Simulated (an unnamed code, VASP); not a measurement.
**GeSe: VASP beside the unnamed code**

File INCAR:

```
PREC     = Accurate       # precision mode
ENCUT    = 500            # plane-wave cutoff, eV
EDIFF    = 1E-6           # SCF threshold, eV
ISMEAR   = -1             # smearing method
SIGMA    = 0.05           # smearing width, eV
LREAL    = F              # projectors in reciprocal space
LASPH    = T              # aspherical terms in the spheres
NELM     = 120            # most SCF steps
ALGO     = Normal         # electronic algorithm
ISIF     = 2              # what is computed and relaxed
LWAVE    = F              # write WAVECAR
LCHARG   = F              # write CHGCAR
GGA      = PE             # functional
NBANDS   = 50             # bands
GGA_COMPAT= F
```

The input KPOINTS:

```
Automatic mesh
0
Gamma
  3 7 6
```

Contents of POSCAR:

```
GeSe
1.0
   11.0016223539      0.0000000000      0.0000000000
    0.0000000000      3.8949209817      0.0000000000
    0.0000000000      0.0000000000      4.4659041622
Se Ge
4 4
Direct
    0.1480000000      0.2500000000      0.5030000000
    0.6480000000      0.2500000000      0.9970000000
    0.3520000000      0.7500000000      0.0030000000
    0.8520000000      0.7500000000      0.4970000000
    0.8790000000      0.2500000000      0.1060000000
    0.3790000000      0.2500000000      0.3940000000
    0.6210000000      0.7500000000      0.6060000000
    0.1210000000      0.7500000000      0.8940000000
```

The input input.yaml:

```yaml
crystal:
  lattice:
    - [11.0016223539, 0.0, 0.0]
    - [0.0, 3.8949209817, 0.0]
    - [0.0, 0.0, 4.4659041622]
  atoms:
    - { symbol: Se, position: [0.148, 0.25, 0.503] }
    - { symbol: Se, position: [0.648, 0.25, 0.997] }
    - { symbol: Se, position: [0.352, 0.75, 0.003] }
    - { symbol: Se, position: [0.852, 0.75, 0.497] }
    - { symbol: Ge, position: [0.879, 0.25, 0.106] }
    - { symbol: Ge, position: [0.379, 0.25, 0.394] }
    - { symbol: Ge, position: [0.621, 0.75, 0.606] }
    - { symbol: Ge, position: [0.121, 0.75, 0.894] }
hamiltonian:
  xc: pbe
  pseudopotentials: { kind: paw, core: large }
kpoints:
  mp_grid: { grid: [3, 7, 6] }
scf:
  occupations: { method: fermi_dirac, width: 0.05 }
output:
  forces: true
  stress: true
  eigenvalues: true
```

Alike in both runs: task single point; functional PBE; k mesh 3 × 7 × 6; occupations fermi-dirac, width 0.05 eV; no spin polarisation.

|  | VASP | unnamed code |
| --- | --- | --- |
| version | VASP 6.6.1 | unnamed code |
| potentials or method | VASP PAW PBE potentials, release 64 (Se, Ge_d) | unnamed-code PAW large core |
| plane-wave cutoff (eV) | 500 | 420 |
| valence electrons in the cell | 80 | 80 |

```csv
,VASP,unnamed code,unnamed code less VASP
gap on the k mesh at the Fermi level (eV),0.75,0.76,+0.007
least direct gap on the mesh (eV),0.83,0.84,+0.007
pressure (GPa),-0.2,-0.3,-0.01
"traceless stress, the component that is largest in VASP (GPa)",0.49,0.48,-0.005
rms of the force components (eV/Å),0.108,0.115,+0.0072
```

Atom by atom the forces differ by 0.009 eV/Å (rms over components).

Noted on the unnamed code's run: odd divisions of the mesh miss points on the zone boundary, where band edges often lie, so the gap on the mesh can be too wide.

Cost of the runs:

|  | VASP | unnamed code |
| --- | --- | --- |
| wall time | not given | 11 s |
| run on | 1 core | 2 threads |
| processor | virtual AMD Turin | Arm Neoverse V1 |
| launch command | `mpirun -np 1 vasp_std > vasp.out` | `dft run input.yaml --threads 2 --pin off --max-ram 5120MiB --backend cpu --events-out ev --progress --plain --runs-dir out` |

Each run was timed once on a host shared with other jobs, which can slow it. A time includes anything else that the run computed. The unnamed code was a development build. These times show the scale of the cost.
